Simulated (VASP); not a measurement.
# P (Cmce) in VASP: single point with r2SCAN

Aim: the single point of P with r2SCAN.

Everything below comes from runs of VASP 6.6.1. Logs are shortened: lines on timing, memory, paths and dates and some standing lists are left out, and cuts for length are marked.

**1. The cell of the first run**

It takes space group Cmce (No. 64, orthorhombic). The conventional cell has a = 3.300 Å, b = 11.020 Å, c = 4.555 Å, α = 90.00°, β = 90.00°, γ = 90.00°. P (site symmetry m) has 3 P at 2.21 to 2.25 Å within 2.9 Å.

**2. Single point, r2SCAN**

POSCAR

```
P
1.0
    1.6498005277     -5.5099545284      0.0000000000
    1.6498005277      5.5099545284      0.0000000000
    0.0000000000      0.0000000000      4.5552968556
P
4
Direct
    0.0954282150      0.9045717850      0.9115553311
    0.5954282150      0.4045717850      0.5884446689
    0.9045717850      0.0954282150      0.0884446689
    0.4045717850      0.5954282150      0.4115553311
```

INCAR.step1

```
  PREC = Accurate
  ENCUT = 520
  ISMEAR = 0
  SIGMA = 0.01
  LREAL = F
  LASPH = T
  NELM = 60
  NBANDS = 18
  GGA = PE
  ALGO = Normal
  EDIFF = 1E-4
  LWAVE = T
  LCHARG = F
```

INCAR.step2

```
  PREC = Accurate
  ENCUT = 520
  EDIFF = 1E-6
  ISMEAR = 0
  SIGMA = 0.01
  LREAL = F
  LASPH = T
  NELM = 60
  ALGO = Normal
  ISIF = 2
  LWAVE = F
  LCHARG = F
  METAGGA = R2SCAN
  LMIXTAU = T
  NBANDS = 18
  ISTART = 1
```

KPOINTS

```
regular mesh
0
Gamma
  12 12 8
```

Potentials or basis: VASP PAW PBE potentials, release 64 (P).

On the command line:

```sh
> cat potpaw_PBE.64/P/POTCAR > POTCAR
> cp INCAR.step1 INCAR
> mpirun -np 1 vasp_std > vasp.out
> cp INCAR.step2 INCAR
> mpirun -np 1 vasp_std > vasp.out
```

OUTCAR:

```text
PREC = Accurate
   ENCUT = 520
   EDIFF = 1E-6
   ISMEAR = 0
   LREAL = F
   LASPH = T
   NELM = 60
   ISIF = 2
   METAGGA = R2SCAN
   ISTART = 1

 ion  position               nearest neighbor table
   1  0.095  0.905  0.912-   2 2.21   2 2.21   3 2.25
   2  0.595  0.405  0.588-   1 2.21   1 2.21   4 2.25
   3  0.905  0.095  0.088-   4 2.21   4 2.21   1 2.25
   4  0.405  0.595  0.412-   3 2.21   3 2.21   2 2.25

  LATTYP: Found a base centered orthorhombic cell.
 ALAT       =     3.2996010554
 B/A-ratio  =     3.3397701334
 C/A-ratio  =     1.3805598856

  Lattice vectors:

 A1 = (   1.6498005277,  -5.5099545284,   0.0000000000)
 A2 = (   1.6498005277,   5.5099545284,   0.0000000000)
 A3 = (   0.0000000000,   0.0000000000,   4.5552968556)

Analysis of symmetry for initial positions (statically):
=====================================================================
 Subroutine PRICEL returns:
 Original cell was already a primitive cell.

 Routine SETGRP: Setting up the symmetry group for a
 base centered orthorhombic supercell.

 Subroutine GETGRP returns: Found  8 space group operations
 (whereof  4 operations were pure point group operations)
 out of a pool of  8 trial point group operations.

The static configuration has the point symmetry C_2h.
 The point group associated with its full space group is D_2h.

Analysis of symmetry for dynamics (positions and initial velocities):
=====================================================================
 Subroutine PRICEL returns:
 Original cell was already a primitive cell.

 Routine SETGRP: Setting up the symmetry group for a
 base centered orthorhombic supercell.

 Subroutine GETGRP returns: Found  8 space group operations
 (whereof  4 operations were pure point group operations)
 out of a pool of  8 trial point group operations.

The dynamic configuration has the point symmetry C_2h.
 The point group associated with its full space group is D_2h.

 Subroutine INISYM returns: Found  8 space group operations
 (whereof  4 operations are pure point group operations),
 and found     1 'primitive' translations

----------------------------------------------------------------------------------------

                                     Primitive cell

  volume of cell :      82.8183

  direct lattice vectors                    reciprocal lattice vectors
     1.649800528 -5.509954528  0.000000000     0.303066941 -0.090744851  0.000000000
     1.649800528  5.509954528  0.000000000     0.303066941  0.090744851  0.000000000
     0.000000000  0.000000000  4.555296856     0.000000000  0.000000000  0.219524661

  length of vectors
     5.751646780  5.751646780  4.555296856     0.316360868  0.316360868  0.219524661

  position of ions in fractional coordinates (direct lattice)
     0.095428215  0.904571785  0.911555331
     0.595428215  0.404571785  0.588444669
     0.904571785  0.095428215  0.088444669
     0.404571785  0.595428215  0.411555331

  ion indices of the primitive-cell ions
   primitive index   ion index
                 1           1
                 2           2
                 3           3
                 4           4

----------------------------------------------------------------------------------------

 KPOINTS: regular mesh

Automatic generation of k-mesh.
 Grid dimensions read from file:
 generate k-points for:   12   12    8

 Generating k-lattice:

  Cartesian coordinates                     Fractional coordinates (reciprocal lattice)
     0.025255578 -0.007562071  0.000000000     0.083333333  0.000000000  0.000000000
     0.025255578  0.007562071  0.000000000     0.000000000  0.083333333  0.000000000
     0.000000000  0.000000000  0.027440583     0.000000000  0.000000000  0.125000000

  Length of vectors
     0.026363406  0.026363406  0.027440583

  Shift w.r.t. Gamma in fractional coordinates (k-lattice)
     0.000000000  0.000000000  0.000000000

 Subroutine IBZKPT returns following result:
 ===========================================

 Found    215 irreducible k-points:

 Following reciprocal coordinates:
            Coordinates               Weight
  0.000000  0.000000  0.000000      1.000000
  0.083333  0.000000  0.000000      4.000000
  0.166667  0.000000  0.000000      4.000000
  0.250000  0.000000  0.000000      4.000000
  0.333333  0.000000  0.000000      4.000000
  0.416667  0.000000  0.000000      4.000000
[... 16 lines left out ...]
  0.500000  0.166667  0.000000      4.000000
 -0.416667  0.166667  0.000000      4.000000
 [... further k-points ...]
   k-points           NKPTS =    215   k-points in BZ     NKDIM =    215   number of bands    NBANDS=     18
   number of dos      NEDOS =    301   number of ions     NIONS =      4
   total plane-waves  NPLWV =  82944
   dimension x,y,z NGX =    48 NGY =   48 NGZ =   36
   dimension x,y,z NGXF=    96 NGYF=   96 NGZF=   72
   ions per type =               4
   NGX,Y,Z   is equivalent  to a cutoff of  13.87, 13.87, 13.14 a.u.
   NGXF,Y,Z  is equivalent  to a cutoff of  27.75, 27.75, 26.28 a.u.
 SYSTEM =  unknown system
   PREC   = accura    normal or accurate (medium, high low for compatibility)
   ISTART =      1    job   : 0-new  1-cont  2-samecut
   ICHARG =      0    charge: 1-file 2-atom 10-const
   ISPIN  =      1    spin polarized calculation?
   LNONCOLLINEAR =      F non collinear calculations
   LSORBIT =      F    spin-orbit coupling
   LASPH  =      T    aspherical Exc in radial PAW
   ENCUT  =  520.0 eV  38.22 Ry    6.18 a.u.  10.69 10.69  8.47*2*pi/ulx,y,z
   NELM   =     60;   NELMIN=  2; NELMDL=  0     # of ELM steps
   EDIFF  = 0.1E-05   stopping-criterion for ELM
   LREAL  =      F    real-space projection
   EDIFFG = 0.1E-04   stopping-criterion for IOM
   NSW    =      0    number of steps for IOM
   IBRION =     -1    ionic relax: 0-MD 1-quasi-New 2-CG
   NFREE  =      0    steps in history (QN), initial steepest desc. (CG)
   ISIF   =      2    stress and relaxation
   ISYM   =      2    0-nonsym 1-usesym 2-fastsym
   POTIM  = 0.5000    time-step for ionic-motion
   TEBEG  =    0.0;   TEEND  =   0.0 temperature during run
   PSTRESS=    0.0 pullay stress
   NELECT =      20.0000    total number of electrons
   NUPDOWN=      -1.0000    fix difference up-down
   EMIN   =  10.00;   EMAX   =-10.00  energy-range for DOS
   EFERMI =   0.00;   METHOD = LEGACY
   ISMEAR =     0;   SIGMA  =   0.01  broadening in eV -4-tet -1-fermi 0-gaus
   EFERMI_NEDOS =   21; number of points for ismear=-14 and -15
   IALGO  =     38    algorithm
   IMIX   =      4    mixing-type and parameters
     AMIX     =   0.40;   BMIX     =  1.00
     AMIX_MAG =   1.60;   BMIX_MAG =  1.00
  volume/ion in A,a.u.               =      20.70       139.72
  Fermi-wavevector in a.u.,A,eV,Ry     =   1.019474  1.926526 14.140903  1.039327
  Thomas-Fermi vector in A             =   2.152990
   LORBIT       =      0    0 simple, 1 ext, 2 COOP (PROOUT), +10 PAW based schemes
   METAGGA = R2SCAN    functional components
   LHFCALC =     F    Hartree Fock is set to
   AEXX    =    0.0000 exact exchange contribution
   IVDW    =     0    specifies the selected vdW correction
   LEPSILON=     F    determine dielectric tensor
   LRPA    =     F    only Hartree local field effects (RPA)
 non-spin polarized calculation
 Gauss-broadening in eV      SIGMA  =   0.01
  energy-cutoff  :      520.00
  volume of cell :       82.82
 maximum number of plane-waves:      2260
 NGX is ok and might be reduce to    48

 number of electron      20.0000001 magnetization

 Free energy of the ion-electron system (eV)
  ---------------------------------------------------
  ext. energy  EPLUGINS =         0.00000000
  ---------------------------------------------------
  free energy    TOTEN  =       -35.92304357 eV

  energy without entropy =      -35.92304357  energy(sigma->0) =      -35.92304357

 E-fermi :   5.7229     XC(G=0):  -9.8047

 val. band max:        5.6330821197   @ k =   0.5000   0.5000   0.0000
 cond. band min:       5.8998462231   @ k =   0.5000   0.5000   0.0000
 fundamental gap:      0.2667641034
 Fermi energy:         5.7229386502

 k-point     1 :       0.0000    0.0000    0.0000
  band No.  band energies     occupation
      1     -10.8750      2.00000
      2      -8.0275      2.00000
      3      -4.5758      2.00000
      4      -1.3751      2.00000
      5       0.5252      2.00000
      6       0.5920      2.00000
[... 10 lines left out ...]
     17      12.9964      0.00000
     18      13.4122      0.00000

 k-point     2 :       0.0833    0.0000    0.0000
  band No.  band energies     occupation
      1     -10.7857      2.00000
      2      -7.9416      2.00000
      3      -4.6114      2.00000
      4      -1.2974      2.00000
      5       0.3811      2.00000
      6       0.6583      2.00000
[... 10 lines left out ...]
     17      12.6594      0.00000
     18      13.0005      0.00000

 k-point     3 :       0.1667    0.0000    0.0000
  band No.  band energies     occupation
      1     -10.5190      2.00000
      2      -7.6841      2.00000
      3      -4.7751      2.00000
      4      -1.0715      2.00000
      5      -0.2690      2.00000
      6       0.0420      2.00000
[... 10 lines left out ...]
     17      11.2712      0.00000
     18      12.8977      0.00000

 k-point     4 :       0.2500    0.0000    0.0000
  band No.  band energies     occupation
      1     -10.0792      2.00000
      2      -7.2554      2.00000
      3      -5.2045      2.00000
      4      -1.4127      2.00000
      5      -0.7250      2.00000
      6      -0.5828      2.00000
[... 375 lines left out ...]
      4      -3.7569      2.00000
      5      -0.5256      2.00000
      6       0.0409      2.00000
[... 10 lines left out ...]
     17      12.3330      0.00000
     18      12.7503      0.00000

 k-point    23 :       0.5000    0.1667    0.0000
  band No.  band energies     occupation
      1      -9.4158      2.00000
      2      -6.8030      2.00000
      3      -5.9793      2.00000
      4      -2.5646      2.00000
      5      -0.7328      2.00000
      6      -0.1168      2.00000
[... 10 lines left out ...]
     17      12.3591      0.00000
     18      12.5800      0.00000

 k-point    24 :      -0.4167    0.1667    0.0000
  band No.  band energies     occupation
      1     -10.0218      2.00000
      2      -7.3982      2.00000
      3      -5.2075      2.00000
      4      -1.3492      2.00000
      5      -0.5878      2.00000
      6      -0.4860      2.00000
[... 10 lines left out ...]
     17      11.5391      0.00000
     18      11.8517      0.00000

 [... further k-points ...]

------------------------ aborting loop because EDIFF is reached ----------------------------------------

  FORCE on cell =-STRESS in cart. coord.  units (eV):
  Direction    XX          YY          ZZ          XY          YZ          ZX
  --------------------------------------------------------------------------------------
  -------------------------------------------------------------------------------------
  Total       -0.3457063     -0.2671144     -0.3562637      0.0000000      0.0000000      0.0000000
  in kB       -6.6879294     -5.1675149     -6.8921702      0.0000000      0.0000000      0.0000000
  external PRESSURE =      -6.2492048 kB  Pullay stress =       0.0000000 kB

 VOLUME and BASIS-vectors are now :
 -----------------------------------------------------------------------------
  energy-cutoff  :      520.00
  volume of cell :       82.82
      direct lattice vectors                 reciprocal lattice vectors
     1.649800528 -5.509954528  0.000000000     0.303066941 -0.090744851  0.000000000
     1.649800528  5.509954528  0.000000000     0.303066941  0.090744851  0.000000000
     0.000000000  0.000000000  4.555296856     0.000000000  0.000000000  0.219524661

 POSITION                                       TOTAL-FORCE (eV/Angst)
 -----------------------------------------------------------------------------------
      1.64980      4.45834      4.15241         0.000000      0.059790     -0.079909
      1.64980     -1.05161      2.68054         0.000000      0.059790      0.079909
      1.64980     -4.45834      0.40289         0.000000     -0.059790      0.079909
      1.64980      1.05161      1.87476         0.000000     -0.059790     -0.079909
 -----------------------------------------------------------------------------------
    total drift:                               -0.000000     -0.000000      0.000000

  FREE ENERGIE OF THE ION-ELECTRON SYSTEM (eV)
  ---------------------------------------------------
  free  energy   TOTEN  =       -35.9230435736 eV

  energy  without entropy=      -35.9230435736  energy(sigma->0) =      -35.92304357
```

Wall time 16 min (1 thread of Intel Xeon Platinum 8488C (Sapphire Rapids), shared host); peak memory 0.42 GiB.

What came out:

```
Free energy            : -35.9230 eV
Pressure               : -0.6 GPa
Largest force          : 0.100 eV/Å
Band gap on the k mesh : 0.27 eV
```

Forces in eV/Å, atoms in the order of the input:
```
P    0.000  0.060 -0.080
P    0.000  0.060  0.080
P    0.000 -0.060  0.080
P    0.000 -0.060 -0.080
```

Levels at points of the mesh, in eV from the valence-band top:
| k point | band 8 | band 9 | band 10 | band 11 | band 12 | band 13 |
| --- | --- | --- | --- | --- | --- | --- |
| (0.00, 0.00, 0.00) | -2.86 | -2.68 | -1.22 | 0.74 | 1.33 | 2.21 |
| (0.50, 0.00, 0.00) | -3.52 | -2.69 | -2.69 | 0.90 | 0.90 | 1.70 |
| (0.50, 0.50, 0.00) | -2.53 | -1.67 | 0.00 | 0.27 | 1.10 | 2.43 |
| (0.00, 0.00, 0.50) | -3.42 | -1.72 | -1.72 | 1.75 | 1.75 | 3.13 |
| (0.50, 0.00, 0.50) | -5.45 | -1.88 | -1.88 | 1.91 | 1.91 | 3.68 |
| (0.50, 0.50, 0.50) | -2.93 | -2.01 | -2.01 | 1.69 | 1.69 | 2.85 |

Caveat: the PAW data sets were made with another functional, which shifts forces and pressure a little.
